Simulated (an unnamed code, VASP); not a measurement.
Two plane-wave programs on HfS2

```
Hf S
1.0
     3.60360    0.00000    0.00000
    -1.80180    3.12081    0.00000
     0.00000    0.00000    6.84203
Hf S
1 2
Direct
  0.00000 0.00000 0.00000
  0.66667 0.33333 0.78862
  0.33333 0.66667 0.21138
```

Change from the starting cell: mode 6 frozen in at +0.000 Å, equal normal strain along x and y -0.0133.

Alike in both runs: task single point; functional PBE; k mesh 9 × 9 × 4; occupations gaussian, width 0.05 eV; no spin polarisation.

|  | VASP | unnamed code |
| --- | --- | --- |
| version | VASP 6.6.1 | unnamed code |
| potentials or method | VASP PAW PBE potentials, release 64 (Hf_pv, S), cutoff 500 eV | scalar-relativistic, plane waves, PAW |
| valence electrons in the cell | 22 | 38 |

|  | VASP | unnamed code | unnamed code less VASP |
| --- | --- | --- | --- |
| gap on the k mesh at the Fermi level (eV) | 1.18 | 1.16 | -0.019 |
| least direct gap on the mesh (eV) | 2.07 | 2.05 | -0.024 |
| pressure (GPa) | 1.9 | 2.4 | +0.51 |
| traceless stress, the component that is largest in VASP (GPa) | -0.75 | -0.81 | -0.062 |
| rms of the force components (eV/Å) | 0.095 | 0.127 | +0.0317 |

Atom by atom the forces differ by 0.032 eV/Å (rms over components). VASP's potentials hold 22 valence electrons a cell and the unnamed code's 38, so a difference there can come from the potentials and not from the codes.

Spin-orbit coupling is off throughout.

Run times:

|  | VASP | unnamed code |
| --- | --- | --- |
| wall time | not given | 12 s |
| run on | 1 core | 1 thread |
| processor | Intel Xeon 6975P-C (Granite Rapids) | Arm Neoverse N1 |
| launch command | `mpirun -np 1 vasp_std > vasp.out` | `dft run input.yaml --threads 1 --pin off --max-ram 2048MiB --backend cpu --events-out ev --progress --plain --runs-dir out` |

Each run was timed once on a host shared with other jobs, which can slow it. A time includes anything else that the run computed. The unnamed code was a development build.
